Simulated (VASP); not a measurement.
Wanted: the native input for a VASP 6.6.1 run.

| Quantity | Value |
| --- | --- |
| Task | single point |
| Functional | r2SCAN |
| Potentials or basis | VASP PAW PBE potentials, release 64 (Pd, Rh_pv, H) |
| Cutoff | 440 eV |
| k mesh | 7 × 7 × 1 |
| Occupations | fermi-dirac, width 0.3 eV |
| Spin | no spin polarisation |
| Dipole correction | yes |
| Further INCAR settings | ALGO = Normal; EDIFF = 1e-06; NBANDS = 34 |

The system is HPd2Rh2, a slab with vacuum.

```
Pd Rh H
1.0
     2.75843    0.00000    0.00000
    -1.37921    2.38887    0.00000
     0.00000    0.00000   25.74287
Pd Rh H
2 2 1
Direct
  0.00000 0.00000 0.33990
  0.66667 0.33333 0.51452
  0.33333 0.66667 0.42721
  0.00000 0.00000 0.60183
  0.33333 0.66667 0.63637
```

The input as run:

POSCAR

```
HPd2Rh2
1.0
    2.7584299443      0.0000000000      0.0000000000
   -1.3792149721      2.3888704063      0.0000000000
    0.0000000000      0.0000000000     25.7428690750
Pd Rh H
2 2 1
Direct
    0.0000000000      0.0000000000      0.3398999534
    0.6666666667      0.3333333333      0.5145209732
    0.3333333333      0.6666666667      0.4272104633
    0.0000000000      0.0000000000      0.6018314831
    0.3333333333      0.6666666667      0.6363705057
```

INCAR.step1

```
  PREC = Accurate
  ENCUT = 440
  ISMEAR = -1
  SIGMA = 0.3
  LREAL = F
  LASPH = T
  NELM = 120
  LDIPOL = T
  IDIPOL = 3
  DIPOL = 0.5 0.5 0.504
  NBANDS = 34
  GGA = PE
  ALGO = Normal
  EDIFF = 1E-5
  LWAVE = T
  LCHARG = F
  GGA_COMPAT = F
  NELMDL = -8
```

INCAR.step2

```
  PREC = Accurate
  ENCUT = 440
  EDIFF = 1E-6
  ISMEAR = -1
  SIGMA = 0.3
  LREAL = F
  LASPH = T
  NELM = 120
  ALGO = Normal
  ISIF = 2
  LWAVE = F
  LCHARG = F
  LDIPOL = T
  IDIPOL = 3
  DIPOL = 0.5 0.5 0.504
  METAGGA = R2SCAN
  LMIXTAU = T
  NBANDS = 34
  ISTART = 1
  GGA_COMPAT = F
```

KPOINTS

```
Automatic mesh
0
Gamma
  7 7 1
```

Potentials or basis: VASP PAW PBE potentials, release 64 (Pd, Rh_pv, H).

Command:

```bash
$ cat potpaw_PBE.64/Pd/POTCAR potpaw_PBE.64/Rh_pv/POTCAR potpaw_PBE.64/H/POTCAR > POTCAR
$ cp INCAR.step1 INCAR
$ mpirun -np 1 vasp_std > vasp.out
$ cp INCAR.step2 INCAR
$ mpirun -np 1 vasp_std > vasp.out
```

It gave:

```json
{"Largest force": "0.201 eV/Å", "Band gap on the k mesh": "zero (an odd number of electrons rules out a gap without spin polarisation)"}
```

Caveat: the k points lie up to 0.38 Å⁻¹ apart, too coarse for converged energies and pressures of a metal; so wide a smearing shifts energies and pressures; the PAW data sets were made with another functional, which shifts forces and pressure a little.

It took 2.8 min on 1 thread of Intel Xeon 8481C, on a shared host, peak memory 0.3 GiB.
